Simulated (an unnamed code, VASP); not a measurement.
# HO in VASP and in the unnamed code

```
CELL_PARAMETERS angstrom
12.92245 0.00000 0.00000
0.00000 13.42245 0.00000
0.00000 0.00000 13.92245
ATOMIC_POSITIONS crystal
O 0.52397 0.52259 0.55050
O 0.52418 0.48719 0.45110
H 0.48167 0.47095 0.58042
H 0.48264 0.53923 0.42090
```

Alike in both runs: task single point; functional revPBE; dispersion D3(BJ); k mesh 1 × 1 × 1; occupations gaussian, width 0.005 eV; no spin polarisation.

|  | VASP | unnamed code |
| --- | --- | --- |
| version | VASP 6.6.1 | unnamed code |
| potentials or method | VASP PAW PBE potentials, release 64 (O, H) | scalar-relativistic, plane waves, PAW |
| plane-wave cutoff (eV) | 520 | 420 |
| valence electrons in the cell | 14 | 14 |

The unnamed code gave:

```
rms of the force components (eV/Å) : 0.090
```

**Question.** Estimate VASP's values.

**Answer.** rms of the force components (eV/Å): 0.164.

VASP's potentials were made for PBE, not for revPBE. Atom by atom the forces differ by 0.085 eV/Å (rms over components).

Time and hardware:

|  | VASP | unnamed code |
| --- | --- | --- |
| wall time | not given | 6 s |
| run on | 1 core | 2 threads |
| processor | Intel Xeon (Emerald Rapids) | AMD EPYC 7R13 (Zen 3) |
| GPUs | none | 1 NVIDIA H100 GPU |
| launch command | `mpirun -np 1 vasp_gam > vasp.out` | not recorded |

Each run was timed once on a host shared with other jobs, which can slow it. A time includes anything else that the run computed. The unnamed code was a development build. These times show the scale of the cost.
